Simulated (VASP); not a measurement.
# Ru in VASP: single point with PBE

Aim: the single point of Ru with PBE.

Program: VASP 6.6.1. These are calculated values, not measurements. Logs are shortened: lines on timing, memory, paths and dates and some standing lists are left out, and cuts for length are marked.

**1. The cell of the first run**

The cell holds a slab with vacuum, 4 atoms: a = 2.720 Å, b = 2.720 Å, c = 27.554 Å, α = 90.00°, β = 90.00°, γ = 120.00°.

**2. Single point, PBE**

INCAR

```
SYSTEM = Ru
PREC     = Accurate       ! precision mode
ENCUT    = 400            ! plane-wave cutoff, eV
EDIFF    = 1E-6           ! SCF threshold, eV
ISMEAR   = 1              ! smearing method
SIGMA    = 0.1            ! smearing width, eV
LREAL    = .FALSE.        ! projectors in reciprocal space
LASPH    = .TRUE.         ! aspherical terms in the spheres
NELM     = 120            ! most SCF steps
ALGO     = Normal         ! electronic algorithm
ISIF     = 2              ! what is computed and relaxed
LWAVE    = .FALSE.        ! write WAVECAR
LCHARG   = .FALSE.        ! write CHGCAR
LDIPOL   = .TRUE.       
IDIPOL   = 3            
DIPOL    = 0.5 0.5 0.333
GGA      = PE             ! functional
NBANDS   = 36             ! bands
GGA_COMPAT= .FALSE.      
NELMDL   = -8
```

KPOINTS

```
Automatic mesh
0
G
  15 15 1
  0 0 0
```

POSCAR

```
Ru
1.0
    2.7197522494      0.0000000000      0.0000000000
   -1.3598761247      2.3553745400      0.0000000000
    0.0000000000      0.0000000000     27.5536406448
Ru
4
Direct
    0.3333333333      0.6666666667      0.2177570680
    0.6666666667      0.3333333333      0.2930066084
    0.3333333333      0.6666666667      0.3706333348
    0.6666666667      0.3333333333      0.4491767776
```

Potentials or basis: VASP PAW PBE potentials, release 64 (Ru_pv).

Launch:

```sh
cat potpaw_PBE.64/Ru_pv/POTCAR > POTCAR
mpirun -np 1 vasp_std > vasp.out
```

OUTCAR:

```text
SYSTEM = Ru
   PREC = Accurate
   ENCUT = 400
   EDIFF = 1E-6
   ISMEAR = 1
   LREAL = .FALSE.
   LASPH = .TRUE.
   NELM = 120
   ISIF = 2
   GGA = PE
   NELMDL = -8

 ion  position               nearest neighbor table
   1  0.333  0.667  0.218-   2 2.60   2 2.60   2 2.60
   2  0.667  0.333  0.293-   1 2.60   1 2.60   1 2.60   3 2.65   3 2.65   3 2.65
   3  0.333  0.667  0.371-   2 2.65   2 2.65   2 2.65   4 2.67   4 2.67   4 2.67
   4  0.667  0.333  0.449-   3 2.67   3 2.67   3 2.67

  LATTYP: Found a hexagonal cell.
 ALAT       =     2.7197522494
 C/A-ratio  =    10.1309377172

  Lattice vectors:

 A1 = (   2.7197522494,   0.0000000000,   0.0000000000)
 A2 = (  -1.3598761247,   2.3553745400,   0.0000000000)
 A3 = (   0.0000000000,   0.0000000000,  27.5536406448)

Analysis of symmetry for initial positions (statically):
=====================================================================
 Subroutine PRICEL returns:
 Original cell was already a primitive cell.

 Routine SETGRP: Setting up the symmetry group for a
 hexagonal supercell.

 Subroutine GETGRP returns: Found  6 space group operations
 (whereof  6 operations were pure point group operations)
 out of a pool of 24 trial point group operations.

The static configuration has the point symmetry C_3v.

Analysis of symmetry for dynamics (positions and initial velocities):
=====================================================================
 Subroutine PRICEL returns:
 Original cell was already a primitive cell.

 Routine SETGRP: Setting up the symmetry group for a
 hexagonal supercell.

 Subroutine GETGRP returns: Found  6 space group operations
 (whereof  6 operations were pure point group operations)
 out of a pool of 24 trial point group operations.

The dynamic configuration has the point symmetry C_3v.

 Subroutine INISYM returns: Found  6 space group operations
 (whereof  6 operations are pure point group operations),
 and found     1 'primitive' translations

----------------------------------------------------------------------------------------

                                     Primitive cell

  volume of cell :     176.5096

  direct lattice vectors                    reciprocal lattice vectors
     2.719752249  0.000000000  0.000000000     0.367680549  0.212280464  0.000000000
    -1.359876125  2.355374540  0.000000000     0.000000000  0.424560928  0.000000000
     0.000000000  0.000000000 27.553640645     0.000000000  0.000000000  0.036292845

[... 95 lines left out ...]
   POTIM  = 0.5000    time-step for ionic-motion
   TEBEG  =    0.0;   TEEND  =   0.0 temperature during run
   PSTRESS=    0.0 pullay stress
   NELECT =      56.0000    total number of electrons
   NUPDOWN=      -1.0000    fix difference up-down
   EMIN   =  10.00;   EMAX   =-10.00  energy-range for DOS
   EFERMI =   0.00;   METHOD = LEGACY
   ISMEAR =     1;   SIGMA  =   0.10  broadening in eV -4-tet -1-fermi 0-gaus
   EFERMI_NEDOS =   21; number of points for ismear=-14 and -15
   IALGO  =     38    algorithm
   IMIX   =      4    mixing-type and parameters
     AMIX     =   0.40;   BMIX     =  1.00
     AMIX_MAG =   1.60;   BMIX_MAG =  1.00
  volume/ion in A,a.u.               =      44.13       297.79
  Fermi-wavevector in a.u.,A,eV,Ry     =   1.116558  2.109989 16.962416  1.246702
  Thomas-Fermi vector in A             =   2.253173
   LORBIT       =      0    0 simple, 1 ext, 2 COOP (PROOUT), +10 PAW based schemes
   GGA     = PE    functional components
   LHFCALC =     F    Hartree Fock is set to
   AEXX    =    0.0000 exact exchange contribution
   IVDW    =     0    specifies the selected vdW correction
   LEPSILON=     F    determine dielectric tensor
   LRPA    =     F    only Hartree local field effects (RPA)
 non-spin polarized calculation
 Methfessel and Paxton  Order N= 1 SIGMA  =   0.10
  energy-cutoff  :      400.00
  volume of cell :      176.51
 maximum number of plane-waves:      3287
 NGX is ok and might be reduce to    18

 dipolmoment           0.000000      0.000000     -0.196002 electrons x Angstroem

 number of electron      55.9999948 magnetization

 dipolmoment           0.000000      0.000000      0.002452 electrons x Angstroem

 Free energy of the ion-electron system (eV)
  ---------------------------------------------------
  ext. energy  EPLUGINS =         0.00000000
  ---------------------------------------------------
  free energy    TOTEN  =       -34.76607979 eV

  energy without entropy =      -34.76172173  energy(sigma->0) =      -34.76462711

 E-fermi :   0.5184     XC(G=0):  -5.1385

 val. band max:        0.5125444919   @ k =   0.4000   0.1333   0.0000
 cond. band min:       0.5202117390   @ k =   0.2000   0.0667   0.0000
 fundamental gap:      0.0076672471
 Fermi energy:         0.5184446100

 k-point     1 :       0.0000    0.0000    0.0000
  band No.  band energies     occupation
      1     -43.0868      2.00000
      2     -42.6265      2.00000
      3     -42.3247      2.00000
      4     -42.3247      2.00000
      5     -42.2041      2.00000
      6     -42.2041      2.00000
[... 925 lines left out ...]
     35       7.0763      0.00000
     36       7.1785      0.00000

 [... further k-points ...]

------------------------ aborting loop because EDIFF is reached ----------------------------------------

 vacuum level on the upper side and lower side of the slab       (xc-potential included)        -0.131        -0.193

  FORCE on cell =-STRESS in cart. coord.  units (eV):
  Direction    XX          YY          ZZ          XY          YZ          ZX
  --------------------------------------------------------------------------------------
  -------------------------------------------------------------------------------------
  Total       -3.6446650     -3.6446650     -1.7719028      0.0000000      0.0000000     -0.0000000
  in kB      -33.0826196    -33.0826196    -16.0835597      0.0000000      0.0000000     -0.0000000
  external PRESSURE =     -27.4162663 kB  Pullay stress =       0.0000000 kB

 VOLUME and BASIS-vectors are now :
 -----------------------------------------------------------------------------
  energy-cutoff  :      400.00
  volume of cell :      176.51
      direct lattice vectors                 reciprocal lattice vectors
     2.719752249  0.000000000  0.000000000     0.367680549  0.212280464  0.000000000
    -1.359876125  2.355374540  0.000000000     0.000000000  0.424560928  0.000000000
     0.000000000  0.000000000 27.553640645     0.000000000  0.000000000  0.036292845

 POSITION                                       TOTAL-FORCE (eV/Angst)
 -----------------------------------------------------------------------------------
     -0.00000      1.57025      6.00000        -0.000000      0.000000     -0.030359
      1.35988      0.78512      8.07340         0.000000      0.000000     -0.000728
     -0.00000      1.57025     10.21230        -0.000000      0.000000      0.737222
      1.35988      0.78512     12.37646         0.000000     -0.000000     -0.706136
 -----------------------------------------------------------------------------------
    total drift:                                0.000000      0.000000     -0.000272

  FREE ENERGIE OF THE ION-ELECTRON SYSTEM (eV)
  ---------------------------------------------------
  free  energy   TOTEN  =       -34.7660797944 eV

  energy  without entropy=      -34.7617217335  energy(sigma->0) =      -34.76462711

 vacuum level on the upper side and lower side of the slab         5.420         5.354
```

Run time: 6.6 min. Hardware: 1 thread of Intel Xeon 8481C, shared host; peak memory 0.27 GiB.

What came out:

- Free energy: -34.7661 eV
- Largest force: 0.737 eV/Å
- Band gap on the k mesh: zero (bands 28 and 29 overlap by 2.28 eV)

Forces on the atoms (eV/Å):
```
Ru   0.000  0.000 -0.030
Ru   0.000  0.000 -0.001
Ru   0.000  0.000  0.737
Ru   0.000  0.000 -0.706
```
